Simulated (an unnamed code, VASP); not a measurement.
## LiF: VASP beside the unnamed code

INCAR

```
SYSTEM = LiF
PREC     = Accurate       ! precision mode
ENCUT    = 750            ! plane-wave cutoff, eV
EDIFF    = 1E-6           ! SCF threshold, eV
ISMEAR   = 0              ! smearing method
SIGMA    = 0.1            ! smearing width, eV
LREAL    = .False.        ! projectors in reciprocal space
LASPH    = .True.         ! aspherical terms in the spheres
NELM     = 120            ! most SCF steps
ALGO     = Normal         ! electronic algorithm
ISIF     = 2              ! what is computed and relaxed
LWAVE    = .False.        ! write WAVECAR
LCHARG   = .False.        ! write CHGCAR
GGA      = CA             ! functional
NBANDS   = 12             ! bands
GGA_COMPAT= .False.
```

File KPOINTS:

```
Automatic mesh
0
Gamma
  8 8 8
  0 0 0
```

File POSCAR:

```
LiF
1.0
    0.0000000000      2.0100000000      2.0100000000
    2.0100000000      0.0000000000      2.0100000000
    2.0100000000      2.0100000000      0.0000000000
Li F
1 1
Direct
    0.0000000000      0.0000000000      0.0000000000
    0.5000000000      0.5000000000      0.5000000000
```

Input for the unnamed code:

```yaml
crystal:
  lattice:
    - [0.0, 2.01, 2.01]
    - [2.01, 0.0, 2.01]
    - [2.01, 2.01, 0.0]
  atoms:
    - { symbol: Li, position: [0.0, 0.0, 0.0] }
    - { symbol: F, position: [0.5, 0.5, 0.5] }
basis:
  ecutwfc: 420
kpoints:
  mp_grid: { grid: [8, 8, 8] }
hamiltonian:
  xc: lda
  pseudopotentials: { kind: paw, paw: { folder: soft_1 } }
scf:
  occupations: { method: gaussian, width: 0.1 }
output:
  forces: true
  stress: true
  eigenvalues: true
```

Alike in both runs: task single point; functional LDA; k mesh 8 × 8 × 8; occupations gaussian, width 0.1 eV; no spin polarisation.

|  | VASP | unnamed code |
| --- | --- | --- |
| version | VASP 6.6.1 | unnamed code |
| potentials or method | VASP PAW LDA potentials, release 64 (Li_sv, F) | scalar-relativistic, plane waves, PAW |
| plane-wave cutoff (eV) | 750 | 420 |
| valence electrons in the cell | 10 | 10 |

```csv
,VASP,unnamed code,unnamed code less VASP
gap on the k mesh at the Fermi level (eV),8.88,8.89,+0.014
least direct gap on the mesh (eV),8.88,8.89,+0.014
pressure (GPa),-6.6,-6.2,+0.40
```

The unnamed code warns that its potentials were made for another functional, while VASP's fit it. LDA's correlation is that of Perdew and Zunger in VASP and of Perdew and Wang (1992) in the unnamed code.

Run times:

- unnamed code: 1.1 s of wall time on 4 threads of an AMD EPYC 9R45 (Zen 5), started by `dft run input.yaml --threads 4 --pin off --max-ram 11264MiB --backend cpu --events-out ev --progress --plain --runs-dir out`.

Each run was timed once on a host shared with other jobs, which can slow it. A run may also have computed things that aren't shown. The unnamed code was a development build.
